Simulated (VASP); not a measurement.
# C (Fd-3m) in VASP: elastic constants with r2SCAN

Aim: the elastic constants of C with r2SCAN.

All numbers are computed with VASP 6.6.1; they aren't measurements. Logs are shortened: lines on timing, memory, paths and dates and some standing lists are left out, and cuts for length are marked.

## Step 1: The cell of the first run

It takes space group Fd-3m (No. 227, cubic). Conventional cell: a = 3.555 Å, b = 3.555 Å, c = 3.555 Å, α = 90.00°, β = 90.00°, γ = 90.00°. C (site symmetry -43m) has 4 C at 1.54 Å within 2.1 Å.

## Step 2: Elastic constants, r2SCAN

File INCAR:

```
ALGO = Normal ; EDIFF = 1E-8
ENCUT = 600 ; IBRION = 6
ISIF = 3 ; ISMEAR = 0
LASPH = T ; LCHARG = T
LMIXTAU = T ; LREAL = F
LWAVE = F ; METAGGA = R2SCAN
NELM = 60 ; NFREE = 2
NSW = 1 ; POTIM = 0.015
PREC = Accurate ; SIGMA = 0.01
```

File KPOINTS:

```
k-points
0
Gamma
  12 12 12
```

File POSCAR:

```
C
1.0
    0.0000000000      1.7775349200      1.7775349200
    1.7775349200      0.0000000000      1.7775349200
    1.7775349200      1.7775349200      0.0000000000
C
2
Direct
    0.5000000000      0.5000000000      0.5000000000
    0.7500000000      0.7500000000      0.7500000000
```

Potentials or basis: VASP PAW PBE potentials, release 64 (C).

The run is started by

```bash
> cat potpaw_PBE.64/C/POTCAR > POTCAR
> mpirun -np 1 vasp_std > vasp.out
```

OUTCAR:

```text
EDIFF = 1E-8
   ENCUT = 600
   IBRION = 6
   ISIF = 3
   ISMEAR = 0
   LASPH = T
   LREAL = F
   METAGGA = R2SCAN
   NELM = 60
   NFREE = 2
   NSW = 1
   POTIM = 0.015
   PREC = Accurate

 ion  position               nearest neighbor table
   1  0.500  0.500  0.500-   2 1.54   2 1.54   2 1.54   2 1.54
   2  0.750  0.750  0.750-   1 1.54   1 1.54   1 1.54   1 1.54

  LATTYP: Found a face centered cubic cell.
 ALAT       =     3.5550698400

  Lattice vectors:

 A1 = (   0.0000000000,   1.7775349200,   1.7775349200)
 A2 = (   1.7775349200,   0.0000000000,   1.7775349200)
 A3 = (   1.7775349200,   1.7775349200,   0.0000000000)

Analysis of symmetry for initial positions (statically):
=====================================================================
 Subroutine PRICEL returns:
 Original cell was already a primitive cell.

 Routine SETGRP: Setting up the symmetry group for a
 face centered cubic supercell.

 Subroutine GETGRP returns: Found 48 space group operations
 (whereof 24 operations were pure point group operations)
 out of a pool of 48 trial point group operations.

The static configuration has the point symmetry T_d .
 The point group associated with its full space group is O_h .

Analysis of symmetry for dynamics (positions and initial velocities):
=====================================================================
 Subroutine PRICEL returns:
 Original cell was already a primitive cell.

 Routine SETGRP: Setting up the symmetry group for a
 face centered cubic supercell.

 Subroutine GETGRP returns: Found 48 space group operations
 (whereof 24 operations were pure point group operations)
 out of a pool of 48 trial point group operations.

The dynamic configuration has the point symmetry T_d .
 The point group associated with its full space group is O_h .

 Subroutine INISYM returns: Found 48 space group operations
 (whereof 24 operations are pure point group operations),
 and found     1 'primitive' translations

----------------------------------------------------------------------------------------

                                     Primitive cell

  volume of cell :      11.2327

  direct lattice vectors                    reciprocal lattice vectors
     0.000000000  1.777534920  1.777534920    -0.281288426  0.281288426  0.281288426
     1.777534920  0.000000000  1.777534920     0.281288426 -0.281288426  0.281288426
     1.777534920  1.777534920  0.000000000     0.281288426  0.281288426 -0.281288426

  length of vectors
     2.513813991  2.513813991  2.513813991     0.487205846  0.487205846  0.487205846

  position of ions in fractional coordinates (direct lattice)
     0.500000000  0.500000000  0.500000000
     0.750000000  0.750000000  0.750000000

  ion indices of the primitive-cell ions
   primitive index   ion index
                 1           1
                 2           2

----------------------------------------------------------------------------------------

 KPOINTS: k-points

Automatic generation of k-mesh.
 Grid dimensions read from file:
 generate k-points for:   12   12   12

 Generating k-lattice:

  Cartesian coordinates                     Fractional coordinates (reciprocal lattice)
    -0.023440702  0.023440702  0.023440702     0.083333333  0.000000000  0.000000000
     0.023440702 -0.023440702  0.023440702     0.000000000  0.083333333  0.000000000
[... 109 lines left out ...]
------------------------ aborting loop because EDIFF is reached ----------------------------------------

  FORCE on cell =-STRESS in cart. coord.  units (eV):
  Direction    XX          YY          ZZ          XY          YZ          ZX
  --------------------------------------------------------------------------------------
  -------------------------------------------------------------------------------------
  Total        0.1648357      0.1648357      0.1648357     -0.0000000     -0.0000000      0.0000000
  in kB       23.5113424     23.5113424     23.5113424     -0.0000000     -0.0000000      0.0000000
  external PRESSURE =      23.5113424 kB  Pullay stress =       0.0000000 kB
[... 89 lines left out ...]
  FREE ENERGIE OF THE ION-ELECTRON SYSTEM (eV)
  ---------------------------------------------------
  free  energy   TOTEN  =       -19.6519875048 eV

  energy  without entropy=      -19.6519875048  energy(sigma->0) =      -19.65198750

 E-fermi :   9.7579     XC(G=0): -14.2300

 val. band max:        9.7180259900   @ k =   0.0000   0.0000   0.0000
 cond. band min:      13.8507673279   @ k =   0.3333   0.0000   0.3333
 fundamental gap:      4.1327413379
 Fermi energy:         9.7579437305

 k-point     1 :       0.0000    0.0000    0.0000
  band No.  band energies     occupation
      1     -12.9864      2.00000
      2       9.4797      2.00000
      3       9.7180      2.00000
      4       9.7180      2.00000
      5      15.3959      0.00000
      6      15.3959      0.00000
      7      15.5948      0.00000
      8      23.3305      0.00000
[... 243 lines left out ...]
 k-point    24 :      -0.4167    0.1667    0.0000
  band No.  band energies     occupation
      1      -6.6028      2.00000
      2      -3.5396      2.00000
      3       3.6847      2.00000
      4       6.0009      2.00000
      5      17.7324      0.00000
      6      20.3913      0.00000
      7      21.1282      0.00000
      8      26.0076      0.00000

 [... further k-points ...]

[... ionic steps 4 to 12 ...]

--------------------------------------- Ionic step       13  -------------------------------------------

 number of electron       7.9999999 magnetization

------------------------ aborting loop because EDIFF is reached ----------------------------------------
[... 67 lines left out ...]
--------------------------------------- Ionic step       15  -------------------------------------------

 number of electron       7.9999999 magnetization

 Free energy of the ion-electron system (eV)
  ---------------------------------------------------
  ext. energy  EPLUGINS =         0.00000000
  ---------------------------------------------------
  free energy    TOTEN  =       -19.65899721 eV

  energy without entropy =      -19.65899721  energy(sigma->0) =      -19.65899721

 E-fermi :  10.2374     XC(G=0): -14.3116

 val. band max:       10.1001119113   @ k =   0.0000   0.0000   0.0000
 cond. band min:      14.2159521204   @ k =   0.3333   0.3333   0.0000
 fundamental gap:      4.1158402091
 Fermi energy:        10.2374378839

 k-point     1 :       0.0000    0.0000    0.0000
  band No.  band energies     occupation
      1     -12.9771      2.00000
      2       9.6094      2.00000
      3       9.8582      2.00000
      4      10.1001      2.00000
      5      15.5056      0.00000
      6      15.7130      0.00000
      7      15.9316      0.00000
      8      23.9076      0.00000
[... 282 lines left out ...]
  FREE ENERGIE OF THE ION-ELECTRON SYSTEM (eV)
  ---------------------------------------------------
  free  energy   TOTEN  =       -19.6589972129 eV

  energy  without entropy=      -19.6589972129  energy(sigma->0) =      -19.65899721

 INTERNAL STRAIN TENSORS FROM STRAINED CELLS
 ============================================

 INTERNAL STRAIN TENSOR FOR ION    1 for displacements in x,y,z  (eV/Angst):
          X           Y           Z          XY          YZ          ZX
  --------------------------------------------------------------------------------
  x     0.00000     0.00000     0.00000     0.00000     2.73606     0.00000
  y     0.00000    -0.00000     0.00000     0.00000     0.00000     2.73606
  z     0.00000    -0.00000     0.00000     2.73698     0.00000     0.00000

 INTERNAL STRAIN TENSORS FROM DISPLACED ATOMS
 ============================================

 INTERNAL STRAIN TENSOR FOR ION    1 for displacements in x,y,z  (eV/Angst):
          X           Y           Z          XY          YZ          ZX
  --------------------------------------------------------------------------------
  x    -0.00000     0.00000     0.00000     0.00000     2.73554     0.00000
  y     0.00000     0.00000     0.00000     0.00000     0.00000     2.73554
  z     0.00000     0.00000    -0.00000     2.73554     0.00000     0.00000

 INTERNAL STRAIN TENSOR FOR ION    2 for displacements in x,y,z  (eV/Angst):
          X           Y           Z          XY          YZ          ZX
  --------------------------------------------------------------------------------
  x     0.00000     0.00000     0.00000     0.00000    -2.73554     0.00000
  y     0.00000    -0.00000     0.00000     0.00000     0.00000    -2.73554
  z     0.00000     0.00000     0.00000    -2.73554     0.00000     0.00000

 Eigenvectors and eigenvalues of the dynamical matrix
 ----------------------------------------------------

   1 f  =   39.947457 THz   250.997274 2PiTHz 1332.503728 cm-1   165.209332 meV
             X         Y         Z           dx          dy          dz
      1.777535  1.777535  1.777535     0.000000    0.292336    0.643848
      2.666302  2.666302  2.666302     0.000000   -0.292336   -0.643848
[... 16 lines left out ...]
   5 f  =    0.000000 THz     0.000000 2PiTHz    0.000000 cm-1     0.000000 meV
             X         Y         Z           dx          dy          dz
      1.777535  1.777535  1.777535     0.707107    0.000000    0.000000
      2.666302  2.666302  2.666302     0.707107    0.000000    0.000000

   6 f/i=    0.000001 THz     0.000004 2PiTHz    0.000020 cm-1     0.000002 meV
             X         Y         Z           dx          dy          dz
      1.777535  1.777535  1.777535     0.000000    0.190098    0.681075
      2.666302  2.666302  2.666302     0.000000    0.190098    0.681075

--------------------------------------------------------------------------------------------------------

 ELASTIC MODULI CONTR FROM IONIC RELAXATION (kBar)
 Direction    XX          YY          ZZ          XY          YZ          ZX
 --------------------------------------------------------------------------------
 XX          -0.0000      0.0000      0.0000      0.0000      0.0000      0.0000
 YY           0.0000     -0.0000      0.0000      0.0000      0.0000     -0.0000
 ZZ           0.0000      0.0000     -0.0000      0.0000      0.0000      0.0000
 XY           0.0000      0.0000      0.0000    -27.2198      0.0000      0.0000
 YZ           0.0000      0.0000      0.0000      0.0000    -27.2198      0.0000
 ZX           0.0000     -0.0000      0.0000      0.0000      0.0000    -27.2198
 --------------------------------------------------------------------------------

 TOTAL ELASTIC MODULI (kBar)
 Direction    XX          YY          ZZ          XY          YZ          ZX
 --------------------------------------------------------------------------------
 XX       11183.5299   1240.4689   1240.4689     -0.0000      0.0000     -0.0000
 YY        1240.4689  11183.5299   1240.4689      0.0000      0.0000     -0.0000
 ZZ        1240.4689   1240.4689  11183.5299      0.0000      0.0000     -0.0000
 XY          -0.0000      0.0000      0.0000   5953.4409      0.0000      0.0000
 YZ           0.0000      0.0000      0.0000      0.0000   5953.4409      0.0000
 ZX          -0.0000     -0.0000     -0.0000      0.0000      0.0000   5953.4409
 --------------------------------------------------------------------------------
```

Run time: 19 min. Hardware: 1 thread of Intel Xeon Platinum 8488C (Sapphire Rapids), shared host; peak memory 0.19 GiB.

Results:

```yaml
Elastic_constants_C11_C12_C44: 1121, 126, 595 GPa
Voigt_bulk_modulus: 458 GPa
Highest_phonon_frequency_at_Γ: 1333 cm⁻¹
```

Phonon frequencies in cm⁻¹ (negative: imaginary):
| q point | frequencies |
| --- | --- |
| (0.000, 0.000, 0.000) | 0 0 0 1333 1333 1333 |

Elastic tensor in Voigt notation (GPa, in the Cartesian axes of the cell as first typed):
```
1121  126  126    0    0    0
 126 1121  126    0    0    0
 126  126 1121    0    0    0
   0    0    0  595    0    0
   0    0    0    0  595    0
   0    0    0    0    0  595
```

Clamped-ion elastic tensor (GPa):
```
1121  126  126    0    0    0
 126 1121  126    0    0    0
 126  126 1121    0    0    0
   0    0    0  598    0    0
   0    0    0    0  598    0
   0    0    0    0    0  598
```

Note on the elastic constants: the cell is under a pressure of 2.4 GPa, the mean of the first three numbers on the first "in kB" line of OUTCAR. With IBRION = 6, VASP's tables follow a convention in which the nine constants of the upper-left block (C11, C12, …, C33) lack the cell's pressure, while stability, moduli and sound speeds follow from the slopes of stress against strain, which include it. So 2.4 GPa was added to those nine, and the others, such as C44, are unchanged. That makes C11 1121 GPa in place of 1118, and the Voigt bulk modulus 458 GPa in place of 455. The table in the OUTCAR excerpt is as VASP printed it.

Caveat: the cell is under stress, which shifts elastic constants; the PAW data sets were made with another functional, which shifts forces and pressure a little.
